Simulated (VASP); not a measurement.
# FeBrO: single point with PBEsol

FeBrO:

```
Fe Br O
1.0
     3.88281    0.00000    0.00000
     0.00000    8.13234    0.00000
     0.00000    0.00000    3.39181
Fe Br O
2 2 2
Direct
  0.25000 0.11568 0.75000
  0.75000 0.88432 0.25000
  0.25000 0.33003 0.25000
  0.75000 0.66997 0.75000
  0.25000 0.95168 0.25000
  0.75000 0.04832 0.75000
```

| Property | Result |
| --- | --- |
| Program | VASP 6.6.1 |
| Task | single point |
| Functional | PBEsol |
| Potentials or basis | VASP PAW PBE potentials, release 64 (Fe, Br, O) |
| Cutoff | 520 eV |
| k mesh | 9 × 4 × 10 |
| Occupations | fermi-dirac, width 0.1 eV |
| Spin | no spin polarisation |
| Dipole correction | no |
| k mesh for the DOS | 14 × 6 × 15 |
| Occupations for the DOS | tetrahedron |
| Further INCAR settings | ALGO = Normal; EDIFF = 1e-06 |

```
Valence electrons inside the program's atomic spheres : Fe 6.91; Br 4.80; O 4.85
```

Levels at points of the mesh, in eV from the Fermi level:
```tsv
k point	band 19	band 20	band 21	band 22	band 23	band 24
(0.00, 0.00, 0.00)	-0.43	-0.38	0.43	0.53	0.59	1.19
(0.50, 0.00, 0.00)	-0.06	-0.06	0.00	0.00	1.47	1.48
(0.00, 0.50, 0.00)	-0.42	-0.38	0.29	0.42	0.66	1.11
(0.50, 0.50, 0.00)	-0.08	-0.08	-0.06	-0.06	1.35	1.35
```

It took 17 min on 1 thread of Intel Xeon 8259CL (shared host), peak memory 0.72 GiB.

Caveat: the run has no spin polarisation; semilocal functionals often make such compounds metallic where correlation or magnetic order opens a gap, which also shifts bond lengths. Spin polarisation is off, so any magnetic state and its effect on volume and gap are missing.
